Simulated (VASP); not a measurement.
Here is a VASP 6.6.1 calculation.

The input INCAR:

```
ALGO     = Normal         # electronic algorithm
EDIFF    = 1E-6           # SCF threshold, eV
ENCUT    = 400            # plane-wave cutoff, eV
GGA      = PS             # functional
GGA_COMPAT= F            
ISIF     = 2              # what is computed and relaxed
ISMEAR   = -1             # smearing method
LASPH    = T              # aspherical terms in the spheres
LCHARG   = F              # write CHGCAR
LREAL    = F              # projectors in reciprocal space
LWAVE    = F              # write WAVECAR
NBANDS   = 26             # bands
NELM     = 120            # most SCF steps
PREC     = Accurate       # precision mode
SIGMA    = 0.05           # smearing width, eV
```

KPOINTS

```
k-points
0
Gamma
  6 6 4
```

The input POSCAR:

```
GaSb
1.0
    3.0566970000      3.0566970000      0.0000000000
   -3.0566970000      3.0566970000      0.0000000000
    0.0000000000      0.0000000000      6.1133930000
Ga Sb
2 2
Direct
    0.0000000000      0.0000000000      0.0000000000
    0.5000000000      0.5000000000      0.5000000000
    0.5000000000      0.0000000000      0.2500000000
    0.0000000000      0.5000000000      0.7500000000
```

Potentials or basis: VASP PAW PBE potentials, release 64 (Ga_d, Sb).

Launch:

```bash
$ cat potpaw_PBE.64/Ga_d/POTCAR potpaw_PBE.64/Sb/POTCAR > POTCAR
$ mpirun -np 1 vasp_std > vasp.out
```

Q: Estimate the band gap on the k mesh.

A: 0.01 eV.

Q: What does it give for the pressure?

A: -0.1 GPa.

Caveat: the smearing spreads over this small gap; semilocal functionals underestimate gaps, and a narrow one can read as zero; the PAW data sets were made with another functional, which shifts forces and pressure a little; spin-orbit coupling is left out, which moves the levels of the heavy elements. A k mesh can miss the band edges.

Run time: the PBEsol single point behind this (4 atoms in its input) took 83 s on one MPI rank of Intel Xeon (Emerald Rapids). The host was shared with other jobs, which can slow a run.
